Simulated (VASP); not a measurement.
# W8C9F3 in VASP: a series of runs

Runs on W8C9F3. Level: PBEsol. Tasks: single point.

Program: VASP 6.6.1. These are calculated values, not measurements. Logs are shortened: lines on timing, memory, paths and dates and some standing lists are left out, and cuts for length are marked.

## Step 1: The cell of the first run

The cell holds a slab with vacuum, 20 atoms: a = 5.776 Å, b = 5.776 Å, c = 16.238 Å, α = 90.00°, β = 90.00°, γ = 120.00°.

## Step 2: Single point, PBEsol

File INCAR:

```
SYSTEM = W8C9F3
ALGO = Normal
EDIFF = 1E-6
ENCUT = 1010
GGA = PS
GGA_COMPAT = .FALSE.
ISIF = 2
ISMEAR = -1
LASPH = .TRUE.
LCHARG = .TRUE.
LELF = .TRUE.
LREAL = Auto
LVHAR = .TRUE.
LWAVE = .FALSE.
NBANDS = 100
NELM = 120
NELMDL = -8
PREC = Accurate
SIGMA = 0.15
```

File KPOINTS:

```
k-points
0
G
  3 3 1
  0 0 0
```

File POSCAR:

```
W8C9F3
1.0
    5.7763200000      0.0000000000      0.0000000000
   -2.8881600000      5.0024400000      0.0000000000
    0.0000000000      0.0000000000     16.2384600000
W C F
8 9 3
Direct
    0.0000000000      0.0000000000      0.0615821944
    0.0000052400     -0.0000005997      0.2355090323
    0.0000000000      0.5000000000      0.0615821944
    0.0005793816      0.5002886591      0.2362594113
    0.5000000000      0.0000000000      0.0615821944
    0.4997194775     -0.0005773183      0.2362599040
    0.5000000000      0.5000000000      0.0615821944
    0.4997126309      0.5002818625      0.2362581181
    0.3332854745      0.1666370811      0.1421084265
    0.3355708829      0.1677981145      0.3041761349
    0.3333339990      0.6666662669      0.1433950017
    0.3333424069      0.6666612693      0.3142750606
    0.8333603325      0.1666458768      0.1421095966
    0.8322092279      0.1677645309      0.3041774282
    0.8333543518      0.6667142434      0.1421092271
    0.8322358143      0.6644321571      0.3041761965
    0.3333590852      0.6666582708      0.4072945341
    0.2065597297      0.4167664180      0.4385341344
    0.5832598720      0.7897456041      0.4385282841
    0.2102769723      0.7934681875      0.4385345655
```

Potentials or basis: VASP PAW PBE potentials, release 64 (W_sv, C_h, F_h).

The run is started by

```bash
$ cat potpaw_PBE.64/W_sv/POTCAR potpaw_PBE.64/C_h/POTCAR potpaw_PBE.64/F_h/POTCAR > POTCAR
$ mpirun -np 1 vasp_std > vasp.out
```

OUTCAR:

```text
SYSTEM = W8C9F3
   EDIFF = 1E-6
   ENCUT = 1010
   GGA = PS
   ISIF = 2
   ISMEAR = -1
   LASPH = .TRUE.
   LREAL = Auto
   NELM = 120
   NELMDL = -8
   PREC = Accurate

 ion  position               nearest neighbor table
   1  0.000  0.000  0.062-   9 2.12  15 2.12  13 2.12   2 2.82   5 2.89   5 2.89   3 2.89   3 2.89
                             7 2.89   7 2.89
   2  0.000  1.000  0.236-  14 2.02  10 2.02  16 2.02   9 2.25  15 2.25  13 2.25   1 2.82   8 2.89
                             6 2.89   4 2.89   4 2.89   6 2.89   8 2.89
   3  0.000  0.500  0.062-  13 2.12  15 2.12  11 2.13   4 2.84   7 2.89   7 2.89   5 2.89   1 2.89
                             1 2.89   5 2.89
   4  0.001  0.500  0.236-  16 2.00  14 2.00  12 2.09  11 2.25  13 2.26  15 2.26   3 2.84   8 2.88
                             6 2.88   2 2.89   2 2.89   6 2.89   8 2.89
   5  0.500  0.000  0.062-   9 2.12  13 2.12  11 2.13   6 2.84   1 2.89   1 2.89   3 2.89   7 2.89
                             7 2.89   3 2.89
   6  0.500  0.999  0.236-  14 2.00  10 2.00  12 2.09  11 2.25  13 2.26   9 2.26   5 2.84   4 2.88
                             8 2.88   2 2.89   2 2.89   8 2.89   4 2.89
   7  0.500  0.500  0.062-  15 2.12   9 2.12  11 2.13   8 2.84   3 2.89   3 2.89   5 2.89   5 2.89
                             1 2.89   1 2.89
   8  0.500  0.500  0.236-  10 2.00  16 2.00  12 2.09  11 2.25  15 2.26   9 2.26   7 2.84   4 2.88
                             6 2.88   2 2.89   2 2.89   6 2.89   4 2.89
   9  0.333  0.167  0.142-   1 2.12   5 2.12   7 2.12   2 2.25   8 2.26   6 2.26
  10  0.336  0.168  0.304-   8 2.00   6 2.00   2 2.02
  11  0.333  0.667  0.143-   7 2.13   5 2.13   3 2.13   4 2.25   6 2.25   8 2.25
  12  0.333  0.667  0.314-  17 1.51   8 2.09   6 2.09   4 2.09
  13  0.833  0.167  0.142-   1 2.12   3 2.12   5 2.12   2 2.25   6 2.26   4 2.26
  14  0.832  0.168  0.304-   6 2.00   4 2.00   2 2.02
  15  0.833  0.667  0.142-   1 2.12   7 2.12   3 2.12   2 2.25   8 2.26   4 2.26
  16  0.832  0.664  0.304-   4 2.00   8 2.00   2 2.02
  17  0.333  0.667  0.407-  18 1.35  20 1.35  19 1.35  12 1.51
  18  0.207  0.417  0.439-  17 1.35
  19  0.583  0.790  0.439-  17 1.35
  20  0.210  0.793  0.439-  17 1.35

  LATTYP: Found a hexagonal cell.
 ALAT       =     5.7763200000
 C/A-ratio  =     2.8112119827

  Lattice vectors:

 A1 = (   5.7763200000,   0.0000000000,   0.0000000000)
 A2 = (  -2.8881600000,   5.0024400000,   0.0000000000)
 A3 = (   0.0000000000,   0.0000000000,  16.2384600000)

Analysis of symmetry for initial positions (statically):
=====================================================================
 Subroutine PRICEL returns:
 Original cell was already a primitive cell.

 Routine SETGRP: Setting up the symmetry group for a
 hexagonal supercell.

 Subroutine GETGRP returns: Found  1 space group operations
 (whereof  1 operations were pure point group operations)
 out of a pool of 24 trial point group operations.

The static configuration has the point symmetry C_1 .

Analysis of symmetry for dynamics (positions and initial velocities):
=====================================================================
 Subroutine PRICEL returns:
 Original cell was already a primitive cell.

 Routine SETGRP: Setting up the symmetry group for a
 hexagonal supercell.

 Subroutine GETGRP returns: Found  1 space group operations
 (whereof  1 operations were pure point group operations)
 out of a pool of 24 trial point group operations.

The dynamic configuration has the point symmetry C_1 .

 Subroutine INISYM returns: Found  1 space group operations
 (whereof  1 operations are pure point group operations),
 and found     1 'primitive' translations

----------------------------------------------------------------------------------------

                                     Primitive cell

  volume of cell :     469.2216

  direct lattice vectors                    reciprocal lattice vectors
     5.776320000  0.000000000  0.000000000     0.173120603  0.099951224  0.000000000
    -2.888160000  5.002440000  0.000000000     0.000000000  0.199902448  0.000000000
     0.000000000  0.000000000 16.238460000     0.000000000  0.000000000  0.061582194

  length of vectors
     5.776320000  5.776320121 16.238460000     0.199902452  0.199902448  0.061582194

  position of ions in fractional coordinates (direct lattice)
     0.000000000  0.000000000  0.061582194
     0.000005240  0.999999400  0.235509032
     0.000000000  0.500000000  0.061582194
     0.000579382  0.500288659  0.236259411
     0.500000000  0.000000000  0.061582194
     0.499719478  0.999422682  0.236259904
[... 12 lines left out ...]
     0.583259872  0.789745604  0.438528284
     0.210276972  0.793468187  0.438534565

  ion indices of the primitive-cell ions
   primitive index   ion index
                 1           1
                 2           2
                 3           3
                 4           4
                 5           5
[... 44 lines left out ...]
   NGX,Y,Z   is equivalent  to a cutoff of  17.27, 17.27, 17.20 a.u.
   NGXF,Y,Z  is equivalent  to a cutoff of  34.54, 34.54, 34.40 a.u.
 SYSTEM =  W8C9F3
   PREC   = accura    normal or accurate (medium, high low for compatibility)
   ISTART =      0    job   : 0-new  1-cont  2-samecut
   ICHARG =      2    charge: 1-file 2-atom 10-const
   ISPIN  =      1    spin polarized calculation?
   LNONCOLLINEAR =      F non collinear calculations
   LSORBIT =      F    spin-orbit coupling
   LASPH  =      T    aspherical Exc in radial PAW
   ENCUT  = 1010.0 eV  74.23 Ry    8.62 a.u.  14.97 14.97 42.08*2*pi/ulx,y,z
   NELM   =    120;   NELMIN=  2; NELMDL= -8     # of ELM steps
   EDIFF  = 0.1E-05   stopping-criterion for ELM
   LREAL  =      T    real-space projection
   EDIFFG = 0.1E-04   stopping-criterion for IOM
   NSW    =      0    number of steps for IOM
   IBRION =     -1    ionic relax: 0-MD 1-quasi-New 2-CG
   NFREE  =      0    steps in history (QN), initial steepest desc. (CG)
   ISIF   =      2    stress and relaxation
   ISYM   =      2    0-nonsym 1-usesym 2-fastsym
   POTIM  = 0.5000    time-step for ionic-motion
   TEBEG  =    0.0;   TEEND  =   0.0 temperature during run
   PSTRESS=    0.0 pullay stress
   NELECT =     169.0000    total number of electrons
   NUPDOWN=      -1.0000    fix difference up-down
   EMIN   =  10.00;   EMAX   =-10.00  energy-range for DOS
   EFERMI =   0.00;   METHOD = LEGACY
   ISMEAR =    -1;   SIGMA  =   0.15  broadening in eV -4-tet -1-fermi 0-gaus
   EFERMI_NEDOS =   21; number of points for ismear=-14 and -15
   IALGO  =     38    algorithm
   IMIX   =      4    mixing-type and parameters
     AMIX     =   0.40;   BMIX     =  1.00
     AMIX_MAG =   1.60;   BMIX_MAG =  1.00
  volume/ion in A,a.u.               =      23.46       158.32
  Fermi-wavevector in a.u.,A,eV,Ry     =   1.164781  2.201118 18.459236  1.356716
  Thomas-Fermi vector in A             =   2.301315
   LORBIT       =      0    0 simple, 1 ext, 2 COOP (PROOUT), +10 PAW based schemes
   GGA     = PS    functional components
   LHFCALC =     F    Hartree Fock is set to
   AEXX    =    0.0000 exact exchange contribution
   IVDW    =     0    specifies the selected vdW correction
   LEPSILON=     F    determine dielectric tensor
   LRPA    =     F    only Hartree local field effects (RPA)
 non-spin polarized calculation
  energy-cutoff  :     1010.00
  volume of cell :      469.22
 maximum number of plane-waves:     34263
   NGX = 29   NGY = 29   NGZ = 85

 number of electron     169.0000010 magnetization

 Free energy of the ion-electron system (eV)
  ---------------------------------------------------
  ext. energy  EPLUGINS =         0.00000000
  ---------------------------------------------------
  free energy    TOTEN  =      -196.84954069 eV

  energy without entropy =     -196.55750588  energy(sigma->0) =     -196.70352328

 E-fermi :   0.8762     XC(G=0):  -6.9105

 val. band max:        0.6348502458   @ k =  -0.3333   0.3333   0.0000
 cond. band min:       1.1448218799   @ k =   0.0000   0.0000   0.0000
 fundamental gap:      0.5099716341
 Fermi energy:         0.8761934498

 k-point     1 :       0.0000    0.0000    0.0000
  band No.  band energies     occupation
      1     -72.9894      2.00000
      2     -72.9295      2.00000
      3     -72.9295      2.00000
      4     -72.9248      2.00000
      5     -72.8915      2.00000
      6     -72.8328      2.00000
[... 484 lines left out ...]
     95       3.3047      0.00000
     96       3.4700      0.00000
 [bands above 96 left out]

------------------------ aborting loop because EDIFF is reached ----------------------------------------

  FORCE on cell =-STRESS in cart. coord.  units (eV):
  Direction    XX          YY          ZZ          XY          YZ          ZX
  --------------------------------------------------------------------------------------
  -------------------------------------------------------------------------------------
  Total        4.4122789      4.4120469      0.8450275     -0.0005670      0.0009276     -0.0027060
  in kB       15.0659169     15.0651247      2.8853829     -0.0019359      0.0031675     -0.0092396
  external PRESSURE =      11.0054748 kB  Pullay stress =       0.0000000 kB

 VOLUME and BASIS-vectors are now :
 -----------------------------------------------------------------------------
  energy-cutoff  :     1010.00
  volume of cell :      469.22
      direct lattice vectors                 reciprocal lattice vectors
     5.776320000  0.000000000  0.000000000     0.173120603  0.099951224  0.000000000
    -2.888160000  5.002440000  0.000000000     0.000000000  0.199902448  0.000000000
     0.000000000  0.000000000 16.238460000     0.000000000  0.000000000  0.061582194

 POSITION                                       TOTAL-FORCE (eV/Angst)
 -----------------------------------------------------------------------------------
      0.00000      0.00000      1.00000        -0.000001     -0.000061     -0.231153
     -2.88813      5.00244      3.82430        -0.000355     -0.000198     -0.035522
     -1.44408      2.50122      1.00000         0.105126      0.060481     -0.005240
     -1.44157      2.50266      3.83649         0.016545      0.009895     -0.010541
      2.88816      0.00000      1.00000        -0.000044     -0.121336     -0.005258
      0.00005      4.99955      3.83650         0.000347     -0.019061     -0.010857
[... 12 lines left out ...]
      1.08818      3.95065      7.12102         0.060832      0.039124      0.025939
     -1.07704      3.96928      7.12113        -0.064263      0.033061      0.026032
 -----------------------------------------------------------------------------------
    total drift:                                0.000280      0.000082     -0.033223

  FREE ENERGIE OF THE ION-ELECTRON SYSTEM (eV)
  ---------------------------------------------------
  free  energy   TOTEN  =      -196.8495406860 eV

  energy  without entropy=     -196.5575058791  energy(sigma->0) =     -196.70352328
```

Run time: 31 min. Hardware: 1 thread of Intel Xeon Platinum 8488C (Sapphire Rapids), shared host; peak memory 1.4 GiB.

Results:

```yaml
Free_energy: -196.8495 eV
Largest_force: 0.231 eV/Å
Band_gap_on_the_k_mesh: zero (an odd number of electrons rules out a gap without spin polarisation)
```

Forces on the atoms (eV/Å):
```
W    0.000  0.000 -0.231
W    0.000  0.000 -0.036
W    0.105  0.060 -0.005
W    0.017  0.010 -0.011
W    0.000 -0.121 -0.005
W    0.000 -0.019 -0.011
W   -0.105  0.061 -0.005
W   -0.016  0.009 -0.011
C    0.000  0.000  0.000
C   -0.001 -0.001  0.081
C    0.000  0.000 -0.003
C    0.000  0.000  0.054
C    0.000  0.000  0.000
C    0.001 -0.001  0.081
C    0.000  0.000  0.000
C    0.000  0.002  0.081
C    0.000  0.000 -0.058
F    0.003 -0.072  0.026
F    0.061  0.039  0.026
F   -0.064  0.033  0.026
```

Levels at points of the mesh, in eV from the Fermi level:
```
           k point  band 82  band 83  band 84  band 85  band 86  band 87  band 88  band 89
(0.00, 0.00, 0.00)     0.27     0.27     0.49     0.49     0.53     1.32     1.42     1.42
```

Caveat: the k points lie up to 0.42 Å⁻¹ apart, too coarse for converged energies and pressures of a metal; there is no dipole correction, which matters where the two faces differ; the PAW data sets were made with another functional, which shifts forces and pressure a little; spin-orbit coupling is left out, which moves the levels of the heavy elements; an odd number of electrons without spin polarisation forces a metal; a magnetic or distorted state may lie lower.

## Step 3: Single point, PBEsol

File INCAR:

```
SYSTEM = W8C9F3
  ALGO = Normal
  EDIFF = 1E-6
  ENCUT = 1010
  GGA = PS
  GGA_COMPAT = .FALSE.
  ISIF = 2
  ISMEAR = -1
  LASPH = .TRUE.
  LCHARG = .TRUE.
  LELF = .TRUE.
  LREAL = Auto
  LVHAR = .TRUE.
  LWAVE = .FALSE.
  NBANDS = 100
  NELM = 120
  NELMDL = -8
  PREC = Accurate
  SIGMA = 0.15
```

KPOINTS is that of step 2.

File POSCAR:

```
W8C9F3
1.0
    5.7763200000      0.0000000000      0.0000000000
   -2.8881600000      5.0024400000      0.0000000000
    0.0000000000      0.0000000000     16.2384600000
W C F
8 9 3
Direct
    0.0000000000      0.0000000000      0.0615822000
   -0.0002872976      0.0002818187      0.2362581150
    0.0000000000      0.5000000000      0.0615822000
   -0.0002806071      0.4994226507      0.2362598802
    0.5000000000      0.0000000000      0.0615822000
    0.5005793599      0.0002885826      0.2362594150
    0.5000000000      0.5000000000      0.0615822000
    0.5000052304      0.4999993335      0.2355090484
    0.3333543381      0.1667141916      0.1421092032
    0.3322358725      0.1644321762      0.3041761852
    0.3333603091      0.6666459287      0.1421096108
    0.3322092027      0.6677645521      0.3041774170
    0.8333339719      0.1666663307      0.1433949813
    0.8333423670      0.1666612996      0.3142750458
    0.8332854117      0.6666371013      0.1421084327
    0.8355707920      0.6677980707      0.3041761200
   -0.1666409073      0.1666582172      0.4072945489
   -0.2934401952     -0.0832335330      0.4385341375
    0.0832597841      0.2897455512      0.4385283002
   -0.2897230147      0.2934681675      0.4385345549
```

Potentials or basis: VASP PAW PBE potentials, release 64 (W_sv, C_h, F_h).

The run is started by

```bash
$ cat potpaw_PBE.64/W_sv/POTCAR potpaw_PBE.64/C_h/POTCAR potpaw_PBE.64/F_h/POTCAR > POTCAR
$ mpirun -np 1 vasp_std > vasp.out
```

Wall time 37 min (1 thread of Intel Xeon Platinum 8488C (Sapphire Rapids), shared host); peak memory 1.4 GiB.

Results (log left out):

| Item | Value |
| --- | --- |
| Free energy | -196.8495 eV |
| Largest force | 0.231 eV/Å |
| Band gap on the k mesh | zero (an odd number of electrons rules out a gap without spin polarisation) |

Forces on the atoms (eV/Å):
```
W   -0.105  0.061 -0.005
W   -0.016  0.009 -0.011
W    0.000 -0.121 -0.005
W    0.000 -0.019 -0.011
W    0.105  0.060 -0.005
W    0.017  0.010 -0.011
W    0.000  0.000 -0.231
W    0.000  0.000 -0.036
C    0.000  0.000  0.000
C    0.000  0.002  0.081
C    0.000  0.000  0.000
C    0.001 -0.001  0.081
C    0.000  0.000 -0.003
C    0.000  0.000  0.054
C    0.000  0.000  0.000
C   -0.001 -0.001  0.081
C    0.000  0.000 -0.058
F    0.003 -0.072  0.026
F    0.061  0.039  0.026
F   -0.064  0.033  0.026
```

Levels at points of the mesh, in eV from the Fermi level:
```
           k point  band 81  band 82  band 83  band 84  band 85  band 86  band 87  band 88  band 89  band 90
(0.00, 0.00, 0.00)    -0.56     0.27     0.27     0.49     0.49     0.53     1.32     1.42     1.42     2.27
```

Caveat: the k points lie up to 0.42 Å⁻¹ apart, too coarse for converged energies and pressures of a metal; there is no dipole correction, which matters where the two faces differ; the PAW data sets were made with another functional, which shifts forces and pressure a little; spin-orbit coupling is left out, which moves the levels of the heavy elements; an odd number of electrons without spin polarisation forces a metal; a magnetic or distorted state may lie lower.

## Step 4: Single point, PBEsol

File INCAR:

```
SYSTEM = W8C9F3
PREC = Accurate
ENCUT = 1010
EDIFF = 1E-6
ISMEAR = -1
SIGMA = 0.15
LREAL = Auto
LASPH = .True.
NELM = 120
ALGO = Normal
ISIF = 2
LWAVE = .False.
LCHARG = .False.
GGA = PS
NBANDS = 100
GGA_COMPAT = .False.
NELMDL = -8
```

File KPOINTS:

```
Automatic mesh
0
Gamma
  3 3 1
  0 0 0
```

File POSCAR:

```
W8C9F3
1.0
    5.7763200000      0.0000000000      0.0000000000
   -2.8881600000      5.0024400000      0.0000000000
    0.0000000000      0.0000000000     16.2384600000
W C F
8 9 3
Direct
    0.0000000000      0.0000000000      0.0615821944
   -0.0002871960      0.0002818625      0.2362581181
    0.0000000000      0.5000000000      0.0615821944
   -0.0002805225      0.4994226817      0.2362599040
    0.5000000000      0.0000000000      0.0615821944
    0.5005793816      0.0002886591      0.2362594113
    0.5000000000      0.5000000000      0.0615821944
    0.5000052400      0.4999994003      0.2355090323
    0.3333543518      0.1667142434      0.1421092271
    0.3322358143      0.1644321571      0.3041761965
    0.3333603325      0.6666458768      0.1421095966
    0.3322092279      0.6677645309      0.3041774282
    0.8333339990      0.1666662669      0.1433950017
    0.8333424069      0.1666612693      0.3142750606
    0.8332854745      0.6666370811      0.1421084265
    0.8355708829      0.6677981145      0.3041761349
   -0.1666409148      0.1666582708      0.4072945341
   -0.2934402703     -0.0832335820      0.4385341344
    0.0832598720      0.2897456041      0.4385282841
   -0.2897230277      0.2934681875      0.4385345655
```

The run is started by

```bash
$ cat potpaw_PBE.64/W_sv/POTCAR potpaw_PBE.64/C_h/POTCAR potpaw_PBE.64/F_h/POTCAR > POTCAR
$ mpirun -np 1 vasp_std > vasp.out
```

It took 40 min on 1 thread of Intel Xeon Platinum 8259CL at 2.50GHz (Skylake/Cascade Lake), shared host; peak memory 1.4 GiB.

It converged, with:

```yaml
Free_energy: -196.8495 eV
Largest_force: 0.231 eV/Å
Band_gap_on_the_k_mesh: zero (an odd number of electrons rules out a gap without spin polarisation)
```

Forces on the atoms (eV/Å):
```
W   -0.105  0.061 -0.005
W   -0.016  0.009 -0.011
W    0.000 -0.121 -0.005
W    0.000 -0.019 -0.011
W    0.105  0.060 -0.005
W    0.017  0.010 -0.011
W    0.000  0.000 -0.231
W    0.000  0.000 -0.036
C    0.000  0.000  0.000
C    0.000  0.002  0.081
C    0.000  0.000  0.000
C    0.001 -0.001  0.081
C    0.000  0.000 -0.003
C    0.000  0.000  0.054
C    0.000  0.000  0.000
C   -0.001 -0.001  0.081
C    0.000  0.000 -0.058
F    0.003 -0.072  0.026
F    0.061  0.039  0.026
F   -0.064  0.033  0.026
```

Levels at points of the mesh, in eV from the Fermi level:
```
           k point  band 82  band 83  band 84  band 85  band 86  band 87  band 88  band 89
(0.00, 0.00, 0.00)     0.27     0.27     0.49     0.49     0.53     1.32     1.42     1.42
```

Caveat: the k points lie up to 0.42 Å⁻¹ apart, too coarse for converged energies and pressures of a metal; there is no dipole correction, which matters where the two faces differ; the PAW data sets were made with another functional, which shifts forces and pressure a little; spin-orbit coupling is left out, which moves the levels of the heavy elements; an odd number of electrons without spin polarisation forces a metal; a magnetic or distorted state may lie lower.

The gap in the log of VASP goes by the Fermi energy; the results here count the filled bands.